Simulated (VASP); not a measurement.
# RbSbCl3 (Pm-3m) in VASP: a series of runs

RbSbCl3 is run at these levels: PBE, PBE+D3(BJ); tasks: single point, relaxation of cell and atoms.

Program: VASP 6.6.1. These are calculated values, not measurements. Logs are shortened: lines on timing, memory, paths and dates and some standing lists are left out, and cuts for length are marked.

**1. The cell of the first run**

The structure is cubic, space group Pm-3m (No. 221). Conventional cell: a = 5.550 Å, b = 5.550 Å, c = 5.550 Å, α = 90.00°, β = 90.00°, γ = 90.00°. Within 5.2 Å of Rb (site symmetry m-3m) lie 12 Cl at 3.92 Å and 8 Sb at 4.81 Å. Within 3.7 Å of Sb (site symmetry m-3m) lie 6 Cl at 2.78 Å. Cl (site symmetry 4/mmm) has 2 Sb at 2.78 Å within 3.7 Å.

**2. Single point, PBE**

Contents of INCAR:

```
SYSTEM = RbSbCl3
PREC = Accurate
ENCUT = 500
EDIFF = 1E-6
ISMEAR = -1
SIGMA = 0.1
LREAL = .False.
LASPH = .True.
NELM = 120
ALGO = Normal
ISIF = 2
LWAVE = .False.
LCHARG = .False.
GGA = PE
NBANDS = 26
GGA_COMPAT = .False.
```

Contents of KPOINTS:

```
regular mesh
0
Gamma
  4 4 4
  0 0 0
```

Contents of POSCAR:

```
RbSbCl3
1.0
    5.5501882898      0.0000000000      0.0000000000
    0.0000000000      5.5501882898      0.0000000000
    0.0000000000      0.0000000000      5.5501882898
Rb Sb Cl
1 1 3
Direct
    0.0000000000      0.0000000000      0.0000000000
    0.5000000000      0.5000000000      0.5000000000
    0.0000000000      0.5000000000      0.5000000000
    0.5000000000      0.0000000000      0.5000000000
    0.5000000000      0.5000000000      0.0000000000
```

Potentials or basis: VASP PAW PBE potentials, release 64 (Rb_sv, Sb, Cl).

Launch:

```console
$ cat potpaw_PBE.64/Rb_sv/POTCAR potpaw_PBE.64/Sb/POTCAR potpaw_PBE.64/Cl/POTCAR > POTCAR
$ mpirun -np 1 vasp_std > vasp.out
```

OUTCAR:

```text
SYSTEM = RbSbCl3
   PREC = Accurate
   ENCUT = 500
   EDIFF = 1E-6
   ISMEAR = -1
   LREAL = .False.
   LASPH = .True.
   NELM = 120
   ISIF = 2
   GGA = PE

 ion  position               nearest neighbor table
   1  0.000  0.000  0.000-   3 3.92   4 3.92   5 3.92   3 3.92   4 3.92   3 3.92   5 3.92   3 3.92
                             4 3.92   5 3.92   4 3.92   5 3.92
   2  0.500  0.500  0.500-   3 2.78   4 2.78   5 2.78   5 2.78   4 2.78   3 2.78
   3  0.000  0.500  0.500-   2 2.78   2 2.78   1 3.92   1 3.92   1 3.92   1 3.92
   4  0.500  0.000  0.500-   2 2.78   2 2.78   1 3.92   1 3.92   1 3.92   1 3.92
   5  0.500  0.500  0.000-   2 2.78   2 2.78   1 3.92   1 3.92   1 3.92   1 3.92

  LATTYP: Found a simple cubic cell.
 ALAT       =     5.5501882898

  Lattice vectors:

 A1 = (   5.5501882898,   0.0000000000,   0.0000000000)
 A2 = (   0.0000000000,   5.5501882898,   0.0000000000)
 A3 = (   0.0000000000,   0.0000000000,   5.5501882898)

Analysis of symmetry for initial positions (statically):
=====================================================================
 Subroutine PRICEL returns:
 Original cell was already a primitive cell.

 Routine SETGRP: Setting up the symmetry group for a
 simple cubic supercell.

 Subroutine GETGRP returns: Found 48 space group operations
 (whereof 48 operations were pure point group operations)
 out of a pool of 48 trial point group operations.

The static configuration has the point symmetry O_h .

Analysis of symmetry for dynamics (positions and initial velocities):
=====================================================================
 Subroutine PRICEL returns:
 Original cell was already a primitive cell.

 Routine SETGRP: Setting up the symmetry group for a
 simple cubic supercell.

 Subroutine GETGRP returns: Found 48 space group operations
 (whereof 48 operations were pure point group operations)
 out of a pool of 48 trial point group operations.

The dynamic configuration has the point symmetry O_h .

 Subroutine INISYM returns: Found 48 space group operations
 (whereof 48 operations are pure point group operations),
 and found     1 'primitive' translations

----------------------------------------------------------------------------------------

                                     Primitive cell

  volume of cell :     170.9713

  direct lattice vectors                    reciprocal lattice vectors
     5.550188290  0.000000000  0.000000000     0.180174068  0.000000000  0.000000000
     0.000000000  5.550188290  0.000000000     0.000000000  0.180174068  0.000000000
     0.000000000  0.000000000  5.550188290     0.000000000  0.000000000  0.180174068

  length of vectors
     5.550188290  5.550188290  5.550188290     0.180174068  0.180174068  0.180174068

  position of ions in fractional coordinates (direct lattice)
     0.000000000  0.000000000  0.000000000
     0.500000000  0.500000000  0.500000000
     0.000000000  0.500000000  0.500000000
     0.500000000  0.000000000  0.500000000
     0.500000000  0.500000000  0.000000000

  ion indices of the primitive-cell ions
   primitive index   ion index
                 1           1
                 2           2
                 3           3
                 4           4
                 5           5

----------------------------------------------------------------------------------------

 KPOINTS: regular mesh

Automatic generation of k-mesh.
 Grid dimensions read from file:
 generate k-points for:    4    4    4

 Generating k-lattice:

  Cartesian coordinates                     Fractional coordinates (reciprocal lattice)
     0.045043517  0.000000000  0.000000000     0.250000000  0.000000000  0.000000000
     0.000000000  0.045043517  0.000000000     0.000000000  0.250000000  0.000000000
     0.000000000  0.000000000  0.045043517     0.000000000  0.000000000  0.250000000

  Length of vectors
     0.045043517  0.045043517  0.045043517

  Shift w.r.t. Gamma in fractional coordinates (k-lattice)
     0.000000000  0.000000000  0.000000000

 Subroutine IBZKPT returns following result:
 ===========================================

 Found     10 irreducible k-points:

 Following reciprocal coordinates:
            Coordinates               Weight
  0.000000  0.000000  0.000000      1.000000
  0.250000  0.000000  0.000000      6.000000
  0.500000  0.000000  0.000000      3.000000
  0.250000  0.250000  0.000000     12.000000
  0.500000  0.250000  0.000000     12.000000
  0.500000  0.500000  0.000000      3.000000
  0.250000  0.250000  0.250000      8.000000
  0.500000  0.250000  0.250000     12.000000
  0.500000  0.500000  0.250000      6.000000
  0.500000  0.500000  0.500000      1.000000
   k-points           NKPTS =     10   k-points in BZ     NKDIM =     10   number of bands    NBANDS=     26
   number of dos      NEDOS =    301   number of ions     NIONS =      5
   total plane-waves  NPLWV =  64000
   dimension x,y,z NGX =    40 NGY =   40 NGZ =   40
   dimension x,y,z NGXF=    80 NGYF=   80 NGZF=   80
   ions per type =               1   1   3
   NGX,Y,Z   is equivalent  to a cutoff of  11.98, 11.98, 11.98 a.u.
   NGXF,Y,Z  is equivalent  to a cutoff of  23.96, 23.96, 23.96 a.u.
 SYSTEM =  RbSbCl3
   PREC   = accura    normal or accurate (medium, high low for compatibility)
   ISTART =      0    job   : 0-new  1-cont  2-samecut
   ICHARG =      2    charge: 1-file 2-atom 10-const
   ISPIN  =      1    spin polarized calculation?
   LNONCOLLINEAR =      F non collinear calculations
   LSORBIT =      F    spin-orbit coupling
   LASPH  =      T    aspherical Exc in radial PAW
   ENCUT  =  500.0 eV  36.75 Ry    6.06 a.u.  10.12 10.12 10.12*2*pi/ulx,y,z
   NELM   =    120;   NELMIN=  2; NELMDL= -5     # of ELM steps
   EDIFF  = 0.1E-05   stopping-criterion for ELM
   LREAL  =      F    real-space projection
   EDIFFG = 0.1E-04   stopping-criterion for IOM
   NSW    =      0    number of steps for IOM
   IBRION =     -1    ionic relax: 0-MD 1-quasi-New 2-CG
   NFREE  =      0    steps in history (QN), initial steepest desc. (CG)
   ISIF   =      2    stress and relaxation
   ISYM   =      2    0-nonsym 1-usesym 2-fastsym
   POTIM  = 0.5000    time-step for ionic-motion
   TEBEG  =    0.0;   TEEND  =   0.0 temperature during run
   PSTRESS=    0.0 pullay stress
   NELECT =      35.0000    total number of electrons
   NUPDOWN=      -1.0000    fix difference up-down
   EMIN   =  10.00;   EMAX   =-10.00  energy-range for DOS
   EFERMI =   0.00;   METHOD = LEGACY
   ISMEAR =    -1;   SIGMA  =   0.10  broadening in eV -4-tet -1-fermi 0-gaus
   EFERMI_NEDOS =   21; number of points for ismear=-14 and -15
   IALGO  =     38    algorithm
   IMIX   =      4    mixing-type and parameters
     AMIX     =   0.40;   BMIX     =  1.00
     AMIX_MAG =   1.60;   BMIX_MAG =  1.00
  volume/ion in A,a.u.               =      34.19       230.75
  Fermi-wavevector in a.u.,A,eV,Ry     =   0.964843  1.823288 12.665952  0.930921
  Thomas-Fermi vector in A             =   2.094508
   LORBIT       =      0    0 simple, 1 ext, 2 COOP (PROOUT), +10 PAW based schemes
   GGA     = PE    functional components
   LHFCALC =     F    Hartree Fock is set to
   AEXX    =    0.0000 exact exchange contribution
   IVDW    =     0    specifies the selected vdW correction
   LEPSILON=     F    determine dielectric tensor
   LRPA    =     F    only Hartree local field effects (RPA)
 non-spin polarized calculation
  energy-cutoff  :      500.00
  volume of cell :      170.97
 maximum number of plane-waves:      4385
   NGX = 21   NGY = 21   NGZ = 21

 number of electron      35.0000000 magnetization

 Free energy of the ion-electron system (eV)
  ---------------------------------------------------
  ext. energy  EPLUGINS =         0.00000000
  ---------------------------------------------------
  free energy    TOTEN  =       -16.24002776 eV

  energy without entropy =      -16.18052920  energy(sigma->0) =      -16.21027848

 E-fermi :   2.5551     XC(G=0):  -7.5793

 val. band max:        2.4407686181   @ k =   0.5000   0.5000   0.0000
 cond. band min:       2.6495473339   @ k =   0.5000   0.2500   0.0000
 fundamental gap:      0.2087787157
 Fermi energy:         2.5551099501

 k-point     1 :       0.0000    0.0000    0.0000
  band No.  band energies     occupation
      1     -25.3793      2.00000
      2     -13.8609      2.00000
      3     -13.2064      2.00000
      4     -13.2064      2.00000
      5      -9.4369      2.00000
      6      -9.4369      2.00000
[... 18 lines left out ...]
     25       6.8657      0.00000
     26       6.8657      0.00000

 k-point     2 :       0.2500    0.0000    0.0000
  band No.  band energies     occupation
      1     -25.3791      2.00000
      2     -13.7859      2.00000
      3     -13.2815      2.00000
      4     -13.2052      2.00000
      5      -9.4348      2.00000
      6      -9.4348      2.00000
[... 18 lines left out ...]
     25       7.5263      0.00000
     26       7.5263      0.00000

 k-point     3 :       0.5000    0.0000    0.0000
  band No.  band energies     occupation
      1     -25.3789      2.00000
      2     -13.6742      2.00000
      3     -13.3934      2.00000
      4     -13.2040      2.00000
      5      -9.4328      2.00000
      6      -9.4328      2.00000
[... 18 lines left out ...]
     25       7.9169      0.00000
     26       8.5553      0.00000

 k-point     4 :       0.2500    0.2500    0.0000
  band No.  band energies     occupation
      1     -25.3789      2.00000
      2     -13.7128      2.00000
      3     -13.3026      2.00000
      4     -13.2486      2.00000
      5      -9.4382      2.00000
      6      -9.4330      2.00000
[... 18 lines left out ...]
     25       7.9035      0.00000
     26       7.9118      0.00000
[... 90 lines left out ...]
      1     -25.3786      2.00000
      2     -13.5383      2.00000
      3     -13.3922      2.00000
      4     -13.2981      2.00000
      5      -9.4427      2.00000
      6      -9.4408      2.00000
[... 18 lines left out ...]
     25       8.0589      0.00000
     26       8.3906      0.00000

 k-point     9 :       0.5000    0.5000    0.2500
  band No.  band energies     occupation
      1     -25.3785      2.00000
      2     -13.4199      2.00000
      3     -13.3907      2.00000
      4     -13.3907      2.00000
      5      -9.4465      2.00000
      6      -9.4465      2.00000
[... 18 lines left out ...]
     25       8.3601      0.00000
     26       8.8027      0.00000

 k-point    10 :       0.5000    0.5000    0.5000
  band No.  band energies     occupation
      1     -25.3783      2.00000
      2     -13.3876      2.00000
      3     -13.3876      2.00000
      4     -13.3876      2.00000
      5      -9.4528      2.00000
      6      -9.4528      2.00000
[... 18 lines left out ...]
     25       9.0094      0.00000
     26       9.0357      0.00000

------------------------ aborting loop because EDIFF is reached ----------------------------------------

  FORCE on cell =-STRESS in cart. coord.  units (eV):
  Direction    XX          YY          ZZ          XY          YZ          ZX
  --------------------------------------------------------------------------------------
  -------------------------------------------------------------------------------------
  Total       -0.1235433     -0.1235433     -0.1235433      0.0000000     -0.0000000     -0.0000000
  in kB       -1.1577282     -1.1577282     -1.1577282      0.0000000     -0.0000000     -0.0000000
  external PRESSURE =      -1.1577282 kB  Pullay stress =       0.0000000 kB

 VOLUME and BASIS-vectors are now :
 -----------------------------------------------------------------------------
  energy-cutoff  :      500.00
  volume of cell :      170.97
      direct lattice vectors                 reciprocal lattice vectors
     5.550188290  0.000000000  0.000000000     0.180174068  0.000000000  0.000000000
     0.000000000  5.550188290  0.000000000     0.000000000  0.180174068  0.000000000
     0.000000000  0.000000000  5.550188290     0.000000000  0.000000000  0.180174068

 POSITION                                       TOTAL-FORCE (eV/Angst)
 -----------------------------------------------------------------------------------
      0.00000      0.00000      0.00000         0.000000      0.000000      0.000000
      2.77509      2.77509      2.77509         0.000000      0.000000      0.000000
      0.00000      2.77509      2.77509         0.000000      0.000000      0.000000
      2.77509      0.00000      2.77509         0.000000      0.000000      0.000000
      2.77509      2.77509      0.00000         0.000000      0.000000      0.000000
 -----------------------------------------------------------------------------------
    total drift:                                0.000000     -0.000000     -0.000000

  FREE ENERGIE OF THE ION-ELECTRON SYSTEM (eV)
  ---------------------------------------------------
  free  energy   TOTEN  =       -16.2400277618 eV

  energy  without entropy=      -16.1805291972  energy(sigma->0) =      -16.21027848
```

It took 49 s on 1 thread of Intel Xeon (Emerald Rapids), shared host; peak memory 0.25 GiB.

What came out:

```yaml
Free_energy: -16.2400 eV
Pressure: -0.1 GPa
Band_gap_on_the_k_mesh: zero (an odd number of electrons rules out a gap without spin polarisation)
```

Caveat: spin-orbit coupling is left out, which moves the levels of the heavy elements; an odd number of electrons without spin polarisation forces a metal; a magnetic or distorted state may lie lower.

**3. Relaxation of cell and atoms, PBE**

This run uses another cell than the first one, of 31.77 Å³/atom.

Contents of INCAR:

```
ALGO = Normal
EDIFF = 1E-7
EDIFFG = -0.01
ENCUT = 500
GGA = PE
GGA_COMPAT = F
IBRION = 2
ISIF = 3
ISMEAR = -1
LASPH = T
LCHARG = F
LREAL = F
LWAVE = F
NELM = 120
NELMIN = 4
NSW = 60
PREC = Accurate
SIGMA = 0.1
```

Contents of KPOINTS:

```
k-points
0
Gamma
  4 4 4
```

POSCAR, as its differences from that of step 2:

```diff
@@ -2,5 +2,5 @@
 1.0
-    5.5501882898      0.0000000000      0.0000000000
-    0.0000000000      5.5501882898      0.0000000000
-    0.0000000000      0.0000000000      5.5501882898
+    5.4156420000      0.0000000000      0.0000000000
+    0.0000000000      5.4156420000      0.0000000000
+    0.0000000000      0.0000000000      5.4156420000
 Rb Sb Cl
```

Potentials or basis: VASP PAW PBE potentials, release 64 (Rb_sv, Sb, Cl).

Launch:

```console
$ cat potpaw_PBE.64/Rb_sv/POTCAR potpaw_PBE.64/Sb/POTCAR potpaw_PBE.64/Cl/POTCAR > POTCAR
$ mpirun -np 1 vasp_std > vasp.out
```

Run time: 1.9 min. Hardware: 1 thread of Intel Xeon (Emerald Rapids), shared host; peak memory 0.26 GiB.

The run converged. Its results:

```yaml
Free_energy: -16.2365 eV
Relaxed_volume: 34.04 Å³/atom
Relaxed_cell: a = 5.542 Å, b = 5.542 Å, c = 5.542 Å, α = 90.00°, β = 90.00°, γ = 90.00°
Space_group_after_relaxing_to_0.1_Å: Pm-3m (No. 221)
Energy_gained_by_relaxing: 14.3 meV/atom
Ionic_steps: 3
Pressure_after_relaxing: 0.0 GPa
Band_gap_on_the_k_mesh: zero (an odd number of electrons rules out a gap without spin polarisation)
```

The path:
```csv
step,energy change (eV),largest force (eV/Å),pressure (GPa),volume (Å³)
1,0.0000,0.0000,2.16,158.84
2,-0.0709,0.0000,0.20,168.90
3,-0.0717,0.0000,0.00,170.22
```

Final structure:
```
CELL_PARAMETERS angstrom
5.54201 0.00000 0.00000
0.00000 5.54201 0.00000
0.00000 0.00000 5.54201
ATOMIC_POSITIONS crystal
Rb 0.00000 0.00000 0.00000
Sb 0.50000 0.50000 0.50000
Cl 0.00000 0.50000 0.50000
Cl 0.50000 0.00000 0.50000
Cl 0.50000 0.50000 0.00000
```

Levels at points of the mesh, in eV from the Fermi level:
```tsv
k point	band 15	band 16	band 17	band 18	band 19	band 20
(0.00, 0.00, 0.00)	-3.72	-3.72	-3.72	1.89	3.56	3.79
(0.50, 0.00, 0.00)	-3.77	-3.77	-3.21	0.31	3.14	3.14
(0.50, 0.50, 0.00)	-4.00	-3.34	-2.29	-0.12	-0.12	2.77
(0.50, 0.50, 0.50)	-3.33	-3.33	-1.41	-0.60	-0.60	-0.60
```

Caveat: spin-orbit coupling is left out, which moves the levels of the heavy elements; an odd number of electrons without spin polarisation forces a metal; a magnetic or distorted state may lie lower.

**4. Single point, PBE+D3(BJ)**

This run uses another cell than the first one, of 33.07 Å³/atom.

Contents of INCAR:

```
  ALGO = Normal
  EDIFF = 1E-6
  ENCUT = 500
  GGA = PE
  GGA_COMPAT = False
  ISIF = 2
  ISMEAR = -1
  IVDW = 12
  LASPH = True
  LCHARG = False
  LREAL = False
  LWAVE = False
  NBANDS = 26
  NELM = 120
  PREC = Accurate
  SIGMA = 0.1
```

KPOINTS is that of step 3.

POSCAR, as its differences from that of step 3:

```diff
@@ -2,5 +2,5 @@
 1.0
-    5.4156420000      0.0000000000      0.0000000000
-    0.0000000000      5.4156420000      0.0000000000
-    0.0000000000      0.0000000000      5.4156420000
+    5.4887448073      0.0000000000      0.0000000000
+    0.0000000000      5.4887448073      0.0000000000
+    0.0000000000      0.0000000000      5.4887448073
 Rb Sb Cl
```

Launch:

```console
$ cat potpaw_PBE.64/Rb_sv/POTCAR potpaw_PBE.64/Sb/POTCAR potpaw_PBE.64/Cl/POTCAR > POTCAR
$ mpirun -np 1 vasp_std > vasp.out
```

Wall time 30 s (1 thread of Intel Xeon (Emerald Rapids), shared host); peak memory 0.26 GiB.

It converged, with:

* Free energy: -17.2847 eV
* Pressure: -0.2 GPa
* Band gap on the k mesh: zero (an odd number of electrons rules out a gap without spin polarisation)
* Dispersion energy per atom: -0.212 eV

Levels at points of the mesh, in eV from the Fermi level:
| k point | band 13 | band 14 | band 15 | band 16 | band 17 | band 18 | band 19 | band 20 | band 21 | band 22 |
| --- | --- | --- | --- | --- | --- | --- | --- | --- | --- | --- |
| (0.00, 0.00, 0.00) | -3.91 | -3.91 | -3.86 | -3.86 | -3.86 | 1.82 | 3.67 | 3.67 | 3.71 | 3.71 |
| (0.50, 0.00, 0.00) | -4.11 | -4.02 | -3.91 | -3.91 | -3.25 | 0.32 | 3.24 | 3.24 | 3.35 | 4.07 |
| (0.50, 0.50, 0.00) | -4.28 | -4.15 | -4.15 | -3.45 | -2.27 | -0.12 | -0.12 | 2.84 | 4.29 | 4.93 |
| (0.50, 0.50, 0.50) | -4.43 | -3.44 | -3.44 | -3.44 | -1.32 | -0.63 | -0.63 | -0.63 | 3.37 | 4.80 |

Caveat: three body term missing; spin-orbit coupling is left out, which moves the levels of the heavy elements; an odd number of electrons without spin polarisation forces a metal; a magnetic or distorted state may lie lower.

**5. The runs side by side**

```csv
task,level,cell,gap on the mesh (eV),pressure (GPa)
single point,PBE,"a = 5.550 Å, 5 atoms",none,-0.1
relaxation of cell and atoms,PBE,"relaxed from a = 5.416 Å, 5 atoms",none,0.0
single point,PBE+D3(BJ),"a = 5.489 Å, 5 atoms",none,-0.2
```

Alike in all rows: potentials or basis VASP PAW PBE potentials, release 64 (Rb_sv, Sb, Cl); no spin polarisation; k mesh 4 × 4 × 4; cutoff (eV) 500; smearing fermi-dirac 0.1 eV.

Caveats: spin-orbit coupling is left out, which moves the levels of the heavy elements; an odd number of electrons without spin polarisation forces a metal; a magnetic or distorted state may lie lower; three body term missing (at least some runs).

Total energies depend on the potentials used, so only differences within one code and one set of settings carry meaning.

The gap in the log of VASP goes by the Fermi energy; the results here count the filled bands.